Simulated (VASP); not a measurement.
Write the native input for VASP 6.6.1 that does the following.

```
Task                   : single point
Functional             : PBE
Potentials or basis    : VASP PAW PBE potentials, release 64 (Ag, Br)
Cutoff                 : 500 eV
k mesh                 : 14 × 14 × 14, shifted
Occupations            : fermi-dirac, width 0.08 eV
Spin                   : no spin polarisation
Hubbard terms          : Ag d U = 6.0 eV
Dipole correction      : no
Further INCAR settings : ALGO = Normal; EDIFF = 1e-06; NBANDS = 16; ISYM = 0
```

The structure of AgBr (rocksalt type) lies in POSCAR:

```
AgBr
1.0
    0.0000000000      2.7555540564      2.7555540564
    2.7555540564      0.0000000000      2.7555540564
    2.7555540564      2.7555540564      0.0000000000
Ag Br
1 1
Direct
    0.0000000000      0.0000000000      0.0000000000
    0.5000000000      0.5000000000      0.5000000000
```

One way to write it, as run:

INCAR

```
SYSTEM = AgBr
PREC = Accurate ; ENCUT = 500
EDIFF = 1E-6 ; ISMEAR = -1
SIGMA = 0.08 ; LREAL = .False.
LASPH = .True. ; NELM = 200
ALGO = Normal ; ISIF = 2
LWAVE = .False. ; LCHARG = .False.
LMAXMIX = 4 ; LDAU = .True.
LDAUTYPE = 2 ; LDAUL = 2 -1
LDAUU = 6 0 ; LDAUJ = 0 0
LDAUPRINT = 1 ; GGA = PE
ISYM = 0 ; NBANDS = 16
GGA_COMPAT = .False. ; KPAR = 4
```

KPOINTS

```
Automatic mesh
0
Gamma
  14 14 14
  0.5 0.5 0.5
```

Potentials or basis: VASP PAW PBE potentials, release 64 (Ag, Br).

The run is started by

```console
$ cat potpaw_PBE.64/Ag/POTCAR potpaw_PBE.64/Br/POTCAR > POTCAR
$ mpirun -np 4 vasp_std > vasp.out
```

Results of the run:

```yaml
Pressure: 9.5 GPa
Band_gap_on_the_k_mesh: 1.84 eV (least direct gap 3.33 eV)
```

Caveat: the cell stands under pressure; a shifted mesh leaves out Γ, where band edges can lie.

It took 4.9 min on 4 MPI ranks on Intel(R) Xeon(R) 6975P-C (Granite Rapids) (shared host), peak memory 3.2 GiB a rank.
